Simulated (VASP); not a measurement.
# HF in VASP: further runs

The runs below take HF through single point, relaxation of cell and atoms, with PBE.

Program: VASP 6.6.1. These are calculated values, not measurements. Logs are shortened: lines on timing, memory, paths and dates and some standing lists are left out, and cuts for length are marked.

### Step 1. The cell of the first run

Symmetry: P4/mmm, No. 123, tetragonal system. Conventional cell: a = 2.213 Å, b = 2.213 Å, c = 3.926 Å, α = 90.00°, β = 90.00°, γ = 90.00°. Within 2.1 Å of H (site symmetry 4/mmm) lie 4 F at 1.57 Å. Within 2.1 Å of F (site symmetry 4/mmm) lie 4 H at 1.57 Å.

### Step 2. Single point, PBE

Contents of INCAR:

```
SYSTEM = HF
PREC = Accurate ; ENCUT = 520
EDIFF = 1E-6 ; ISMEAR = 0
SIGMA = 0.02 ; LREAL = .False.
LASPH = .True. ; NELM = 100
ALGO = Normal ; ISIF = 2
LWAVE = .False. ; LCHARG = .False.
GGA = PE ; NBANDS = 11
```

Contents of KPOINTS:

```
regular mesh
0
Gamma
  10 10 6
  0 0 0
```

Contents of POSCAR:

```
HF
1.0
    2.2133317767      0.0000000000      0.0000000000
    0.0000000000      2.2133317767      0.0000000000
    0.0000000000      0.0000000000      3.9264138693
H F
1 1
Direct
    0.5000000000      0.5000000000      0.0000000000
    0.0000000000      0.0000000000      0.0000000000
```

Potentials or basis: VASP PAW PBE potentials, release 64 (H, F).

The run is started by

```console
$ cat potpaw_PBE.64/H/POTCAR potpaw_PBE.64/F/POTCAR > POTCAR
$ mpirun -np 1 vasp_std > vasp.out
```

OUTCAR:

```text
SYSTEM = HF
   PREC = Accurate
   ENCUT = 520
   EDIFF = 1E-6
   ISMEAR = 0
   LREAL = .False.
   LASPH = .True.
   NELM = 100
   ISIF = 2
   GGA = PE

 ion  position               nearest neighbor table
   1  0.500  0.500  0.000-
   2  0.000  0.000  0.000-

  LATTYP: Found a simple tetragonal cell.
 ALAT       =     2.2133317767
 C/A-ratio  =     1.7739834175

  Lattice vectors:

 A1 = (   2.2133317767,   0.0000000000,   0.0000000000)
 A2 = (   0.0000000000,   2.2133317767,   0.0000000000)
 A3 = (   0.0000000000,   0.0000000000,   3.9264138693)

Analysis of symmetry for initial positions (statically):
=====================================================================
 Subroutine PRICEL returns:
 Original cell was already a primitive cell.

 Routine SETGRP: Setting up the symmetry group for a
 simple tetragonal supercell.

 Subroutine GETGRP returns: Found 16 space group operations
 (whereof 16 operations were pure point group operations)
 out of a pool of 16 trial point group operations.

The static configuration has the point symmetry D_4h.

Analysis of symmetry for dynamics (positions and initial velocities):
=====================================================================
 Subroutine PRICEL returns:
 Original cell was already a primitive cell.

 Routine SETGRP: Setting up the symmetry group for a
 simple tetragonal supercell.

 Subroutine GETGRP returns: Found 16 space group operations
 (whereof 16 operations were pure point group operations)
 out of a pool of 16 trial point group operations.

The dynamic configuration has the point symmetry D_4h.

 Subroutine INISYM returns: Found 16 space group operations
 (whereof 16 operations are pure point group operations),
 and found     1 'primitive' translations

----------------------------------------------------------------------------------------

                                     Primitive cell

  volume of cell :      19.2349

  direct lattice vectors                    reciprocal lattice vectors
     2.213331777  0.000000000  0.000000000     0.451807547  0.000000000  0.000000000
     0.000000000  2.213331777  0.000000000     0.000000000  0.451807547  0.000000000
     0.000000000  0.000000000  3.926413869     0.000000000  0.000000000  0.254685327

  length of vectors
     2.213331777  2.213331777  3.926413869     0.451807547  0.451807547  0.254685327

  position of ions in fractional coordinates (direct lattice)
     0.500000000  0.500000000  0.000000000
     0.000000000  0.000000000  0.000000000

  ion indices of the primitive-cell ions
   primitive index   ion index
                 1           1
                 2           2

----------------------------------------------------------------------------------------

 KPOINTS: regular mesh

Automatic generation of k-mesh.
 Grid dimensions read from file:
 generate k-points for:   10   10    6

 Generating k-lattice:

  Cartesian coordinates                     Fractional coordinates (reciprocal lattice)
     0.045180755  0.000000000  0.000000000     0.100000000  0.000000000  0.000000000
     0.000000000  0.045180755  0.000000000     0.000000000  0.100000000  0.000000000
     0.000000000  0.000000000  0.042447554     0.000000000  0.000000000  0.166666667

  Length of vectors
     0.045180755  0.045180755  0.042447554

  Shift w.r.t. Gamma in fractional coordinates (k-lattice)
     0.000000000  0.000000000  0.000000000

 Subroutine IBZKPT returns following result:
 ===========================================

 Found     84 irreducible k-points:

 Following reciprocal coordinates:
            Coordinates               Weight
  0.000000  0.000000  0.000000      1.000000
  0.100000  0.000000  0.000000      4.000000
  0.200000  0.000000  0.000000      4.000000
  0.300000  0.000000  0.000000      4.000000
  0.400000  0.000000  0.000000      4.000000
  0.500000  0.000000  0.000000      2.000000
[... 16 lines left out ...]
  0.100000  0.000000  0.166667      8.000000
  0.200000  0.000000  0.166667      8.000000
 [... further k-points ...]
   k-points           NKPTS =     84   k-points in BZ     NKDIM =     84   number of bands    NBANDS=     11
   number of dos      NEDOS =    301   number of ions     NIONS =      2
   total plane-waves  NPLWV =   7680
   dimension x,y,z NGX =    16 NGY =   16 NGZ =   30
   dimension x,y,z NGXF=    32 NGYF=   32 NGZF=   60
   ions per type =               1   1
   NGX,Y,Z   is equivalent  to a cutoff of  12.02, 12.02, 12.70 a.u.
   NGXF,Y,Z  is equivalent  to a cutoff of  24.04, 24.04, 25.40 a.u.
 SYSTEM =  HF
   PREC   = accura    normal or accurate (medium, high low for compatibility)
   ISTART =      0    job   : 0-new  1-cont  2-samecut
   ICHARG =      2    charge: 1-file 2-atom 10-const
   ISPIN  =      1    spin polarized calculation?
   LNONCOLLINEAR =      F non collinear calculations
   LSORBIT =      F    spin-orbit coupling
   LASPH  =      T    aspherical Exc in radial PAW
   ENCUT  =  520.0 eV  38.22 Ry    6.18 a.u.   4.12  4.12  7.30*2*pi/ulx,y,z
   NELM   =    100;   NELMIN=  2; NELMDL= -5     # of ELM steps
   EDIFF  = 0.1E-05   stopping-criterion for ELM
   LREAL  =      F    real-space projection
   EDIFFG = 0.1E-04   stopping-criterion for IOM
   NSW    =      0    number of steps for IOM
   IBRION =     -1    ionic relax: 0-MD 1-quasi-New 2-CG
   NFREE  =      0    steps in history (QN), initial steepest desc. (CG)
   ISIF   =      2    stress and relaxation
   ISYM   =      2    0-nonsym 1-usesym 2-fastsym
   POTIM  = 0.5000    time-step for ionic-motion
   TEBEG  =    0.0;   TEEND  =   0.0 temperature during run
   PSTRESS=    0.0 pullay stress
   NELECT =       8.0000    total number of electrons
   NUPDOWN=      -1.0000    fix difference up-down
   EMIN   =  10.00;   EMAX   =-10.00  energy-range for DOS
   EFERMI =   0.00;   METHOD = LEGACY
   ISMEAR =     0;   SIGMA  =   0.02  broadening in eV -4-tet -1-fermi 0-gaus
   EFERMI_NEDOS =   21; number of points for ismear=-14 and -15
   IALGO  =     38    algorithm
   IMIX   =      4    mixing-type and parameters
     AMIX     =   0.40;   BMIX     =  1.00
     AMIX_MAG =   1.60;   BMIX_MAG =  1.00
  volume/ion in A,a.u.               =       9.62        64.90
  Fermi-wavevector in a.u.,A,eV,Ry     =   1.222011  2.309266 20.317729  1.493311
  Thomas-Fermi vector in A             =   2.357173
   LORBIT       =      0    0 simple, 1 ext, 2 COOP (PROOUT), +10 PAW based schemes
   GGA     = PE    functional components
   LHFCALC =     F    Hartree Fock is set to
   AEXX    =    0.0000 exact exchange contribution
   IVDW    =     0    specifies the selected vdW correction
   LEPSILON=     F    determine dielectric tensor
   LRPA    =     F    only Hartree local field effects (RPA)
 non-spin polarized calculation
 Gauss-broadening in eV      SIGMA  =   0.02
  energy-cutoff  :      520.00
  volume of cell :       19.23
 maximum number of plane-waves:       536
   NGX =  9   NGY =  9   NGZ = 15

 number of electron       8.0000013 magnetization

 Free energy of the ion-electron system (eV)
  ---------------------------------------------------
  ext. energy  EPLUGINS =         0.00000000
  ---------------------------------------------------
  free energy    TOTEN  =        -6.22387047 eV

  energy without entropy =       -6.22387047  energy(sigma->0) =       -6.22387047

 E-fermi :  -3.1802     XC(G=0):  -7.7370

 val. band max:       -3.3427875899   @ k =   0.5000   0.0000   0.5000
 cond. band min:      -0.3501367884   @ k =   0.5000   0.5000   0.0000
 fundamental gap:      2.9926508015
 Fermi energy:        -3.1802451191

 k-point     1 :       0.0000    0.0000    0.0000
  band No.  band energies     occupation
      1     -26.1099      2.00000
      2      -6.3590      2.00000
      3      -3.9486      2.00000
      4      -3.9486      2.00000
      5       0.0762      0.00000
      6       5.9091      0.00000
      7      12.7972      0.00000
      8      23.0800      0.00000
      9      30.0488      0.00000
     10      31.2974      0.00000
     11      31.2974      0.00000

 k-point     2 :       0.1000    0.0000    0.0000
  band No.  band energies     occupation
      1     -25.9732      2.00000
      2      -6.2470      2.00000
      3      -5.0607      2.00000
      4      -3.8935      2.00000
      5       0.9686      0.00000
      6       6.2506      0.00000
      7      12.8235      0.00000
      8      22.6770      0.00000
      9      28.7943      0.00000
     10      30.2702      0.00000
     11      30.8819      0.00000

 k-point     3 :       0.2000    0.0000    0.0000
  band No.  band energies     occupation
      1     -25.5929      2.00000
      2      -7.1074      2.00000
      3      -5.9426      2.00000
      4      -3.7466      2.00000
      5       2.5384      0.00000
      6       7.1854      0.00000
      7      12.8758      0.00000
      8      20.7600      0.00000
      9      26.4237      0.00000
     10      26.7146      0.00000
     11      30.1703      0.00000

 k-point     4 :       0.3000    0.0000    0.0000
  band No.  band energies     occupation
      1     -25.0688      2.00000
      2      -9.0844      2.00000
      3      -5.5407      2.00000
      4      -3.5599      2.00000
      5       4.1747      0.00000
      6       8.4964      0.00000
      7      12.8890      0.00000
      8      17.7644      0.00000
      9      23.5352      0.00000
     10      24.0155      0.00000
     11      29.5075      0.00000

 k-point     5 :       0.4000    0.0000    0.0000
  band No.  band energies     occupation
      1     -24.5879      2.00000
      2     -10.5181      2.00000
      3      -5.1914      2.00000
      4      -3.4046      2.00000
      5       5.6665      0.00000
      6       9.9345      0.00000
      7      12.8340      0.00000
      8      14.8942      0.00000
      9      21.7901      0.00000
     10      21.8031      0.00000
     11      28.5770      0.00000
[... 211 lines left out ...]
 k-point    21 :       0.5000    0.5000    0.0000
  band No.  band energies     occupation
      1     -23.2031      2.00000
      2      -7.6647      2.00000
      3      -7.6647      2.00000
      4      -4.2018      2.00000
      5      -0.3501      0.00000
      6      18.2137      0.00000
      7      18.2137      0.00000
      8      18.6970      0.00000
      9      20.4152      0.00000
     10      20.4152      0.00000
     11      20.4940      0.00000

 k-point    22 :       0.0000    0.0000    0.1667
  band No.  band energies     occupation
      1     -26.1068      2.00000
      2      -6.4641      2.00000
      3      -3.9480      2.00000
      4      -3.9480      2.00000
      5       0.2420      0.00000
      6       5.8348      0.00000
      7      13.1961      0.00000
      8      23.1557      0.00000
      9      27.4002      0.00000
     10      31.2462      0.00000
     11      31.2462      0.00000

 k-point    23 :       0.1000    0.0000    0.1667
  band No.  band energies     occupation
      1     -25.9702      2.00000
      2      -6.3473      2.00000
      3      -5.0516      2.00000
      4      -3.8929      2.00000
      5       1.1356      0.00000
      6       6.1361      0.00000
      7      13.2606      0.00000
      8      22.7999      0.00000
      9      26.9788      0.00000
     10      28.5155      0.00000
     11      31.1858      0.00000

 k-point    24 :       0.2000    0.0000    0.1667
  band No.  band energies     occupation
      1     -25.5902      2.00000
      2      -7.0997      2.00000
      3      -6.0247      2.00000
      4      -3.7461      2.00000
      5       2.7112      0.00000
      6       6.9677      0.00000
      7      13.4050      0.00000
      8      21.0180      0.00000
      9      24.1820      0.00000
     10      27.6825      0.00000
     11      30.3851      0.00000

 [... further k-points ...]
[... 5 lines left out ...]
  --------------------------------------------------------------------------------------
  -------------------------------------------------------------------------------------
  Total       -0.0417619     -0.0417619     -0.0495531      0.0000000      0.0000000      0.0000000
  in kB       -3.4785766     -3.4785766     -4.1275495      0.0000000      0.0000000      0.0000000
  external PRESSURE =      -3.6949009 kB  Pullay stress =       0.0000000 kB

 VOLUME and BASIS-vectors are now :
 -----------------------------------------------------------------------------
  energy-cutoff  :      520.00
  volume of cell :       19.23
      direct lattice vectors                 reciprocal lattice vectors
     2.213331777  0.000000000  0.000000000     0.451807547  0.000000000  0.000000000
     0.000000000  2.213331777  0.000000000     0.000000000  0.451807547  0.000000000
     0.000000000  0.000000000  3.926413869     0.000000000  0.000000000  0.254685327

 POSITION                                       TOTAL-FORCE (eV/Angst)
 -----------------------------------------------------------------------------------
      1.10667      1.10667      0.00000         0.000000      0.000000      0.000000
      0.00000      0.00000      0.00000         0.000000      0.000000      0.000000
 -----------------------------------------------------------------------------------
    total drift:                               -0.000000     -0.000000     -0.000000

  FREE ENERGIE OF THE ION-ELECTRON SYSTEM (eV)
  ---------------------------------------------------
  free  energy   TOTEN  =        -6.2238704744 eV

  energy  without entropy=       -6.2238704744  energy(sigma->0) =       -6.22387047
```

Run time: 7.1 s. Hardware: 1 thread of Intel Xeon Platinum 8488C (Sapphire Rapids), shared host; peak memory 0.13 GiB.

Results:

* Free energy: -6.2239 eV
* Pressure: -0.4 GPa
* Band gap on the k mesh: 2.99 eV, indirect (least direct gap 3.85 eV)

A k mesh can miss the band edges.

### Step 3. Single point, PBE

Contents of INCAR:

```
PREC = Accurate ; ENCUT = 520
EDIFF = 1E-6 ; ISMEAR = 0
SIGMA = 0.1 ; LREAL = False
LASPH = True ; NELM = 80
ALGO = Normal ; ISIF = 2
LWAVE = False ; LCHARG = False
GGA = PE ; NBANDS = 16
```

Contents of KPOINTS:

```
regular mesh
0
Gamma
  6 6 4
```

Contents of POSCAR:

```
HF
1.0
    3.1329242175      0.0000000000      0.0000000000
    0.0000000000      3.1329242175      0.0000000000
    0.0000000000      0.0000000000      3.9234156163
H F
2 2
Direct
    0.0000000000      0.5000000000      0.0001619497
    0.5000000000      0.0000000000      0.9998380503
    0.0000000000      0.0000000000      0.0000000000
    0.5000000000      0.5000000000      0.0000000000
```

Potentials or basis: VASP PAW PBE potentials, release 64 (H, F).

The run is started by

```console
$ cat potpaw_PBE.64/H/POTCAR potpaw_PBE.64/F/POTCAR > POTCAR
$ mpirun -np 1 vasp_std > vasp.out
```

Run time: 7.5 s. Hardware: 1 thread of Intel Xeon Platinum 8488C (Sapphire Rapids), shared host; peak memory 0.14 GiB.

Results (log left out):

- Free energy: -12.4474 eV
- Pressure: -0.6 GPa
- Band gap on the k mesh: 2.99 eV

Stress tensor (GPa, compression positive):
```
-0.66  0.00  0.00
 0.00 -0.66  0.00
 0.00  0.00 -0.42
```

Levels at points of the mesh, in eV from the valence-band top:
| k point | band 4 | band 5 | band 6 | band 7 | band 8 | band 9 | band 10 | band 11 | band 12 | band 13 |
| --- | --- | --- | --- | --- | --- | --- | --- | --- | --- | --- |
| (0.00, 0.00, 0.00) | -4.31 | -3.00 | -0.85 | -0.60 | -0.60 | 2.99 | 3.41 | 9.26 | 16.15 | 21.54 |
| (0.50, 0.00, 0.00) | -4.63 | -2.62 | -2.62 | -1.87 | -1.87 | 7.33 | 7.33 | 12.26 | 12.26 | 17.03 |
| (0.50, 0.50, 0.00) | -7.68 | -1.70 | -1.70 | 0.00 | 0.00 | 9.69 | 9.69 | 14.25 | 14.25 | 16.15 |
| (0.00, 0.00, 0.50) | -4.29 | -3.40 | -0.92 | -0.60 | -0.60 | 3.06 | 4.05 | 8.96 | 18.24 | 19.80 |
| (0.50, 0.00, 0.50) | -4.60 | -2.61 | -2.61 | -2.07 | -2.07 | 7.65 | 7.65 | 11.30 | 11.30 | 20.50 |
| (0.50, 0.50, 0.50) | -7.65 | -1.84 | -1.84 | 0.00 | 0.00 | 9.97 | 9.97 | 12.21 | 12.21 | 16.08 |

A k mesh can miss the band edges. As with any semilocal functional, this PBE gap is likely too small.

(Continued in part 2 of 2.)
